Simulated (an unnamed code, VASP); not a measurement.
## Two plane-wave programs on TiO2

```
Ti O
1.0
    -4.26192    4.26192    1.84326
     4.26192   -4.26192    1.84326
     4.26192    4.26192   -1.84326
Ti O
4 8
Cartesian
  0.0915 2.4939 0.0000
  6.0299 0.0915 0.0000
  -1.7680 4.1704 1.8433
  4.1704 1.7680 1.8433
  1.2887 4.2571 0.0000
  2.9173 -2.8443 1.8433
  4.2668 1.2887 0.0000
  1.4176 1.3446 0.0000
  2.8443 2.9173 1.8433
  -0.0049 2.9733 1.8433
  1.3446 7.1063 0.0000
  2.9733 0.0049 1.8433
```

Change from the starting cell: equal strain along all axes, cell held, atoms relaxed: -2.0 %.

Alike in both runs: functional r2SCAN; k mesh 8 × 8 × 8; occupations gaussian, width 0.02 eV; no spin polarisation.

The unnamed code relaxed the structure, and its values are those at the end. VASP's run is a single point on that final structure, the one shown.

```csv
,VASP,unnamed code
version,VASP 6.6.1,unnamed code
potentials or method,"VASP PAW PBE potentials, release 64 (Ti_sv, O)","scalar-relativistic, plane waves, PAW"
plane-wave cutoff (eV),520,500
valence electrons in the cell,96,96
```

The unnamed code gave:

```
gap on the k mesh at the Fermi level (eV) : 2.21
least direct gap on the mesh (eV)         : 3.01
pressure (GPa)                            : 13.8
rms of the force components (eV/Å)        : 0.001
```

Q: Which values does VASP return?

A: gap on the k mesh at the Fermi level (eV): 2.21; least direct gap on the mesh (eV): 3.02; pressure (GPa): 15.1; rms of the force components (eV/Å): 0.050.

VASP's potentials were made for PBE, not for r2SCAN. The unnamed code's warnings: stress scf threshold loose.

How long it took:

- unnamed code: 6.0 min of wall time on 2 threads of an Intel Xeon 6975P-C (Granite Rapids), started by `dft run input.yaml --threads 2 --pin off --max-ram 5120MiB --backend cpu --events-out ev --progress --plain --runs-dir out`.

Each run was timed once on a host shared with other jobs, which can slow it. The unnamed code's time covers its whole relaxation, of 14 steps. The unnamed code was a development build. These times show the scale of the cost.
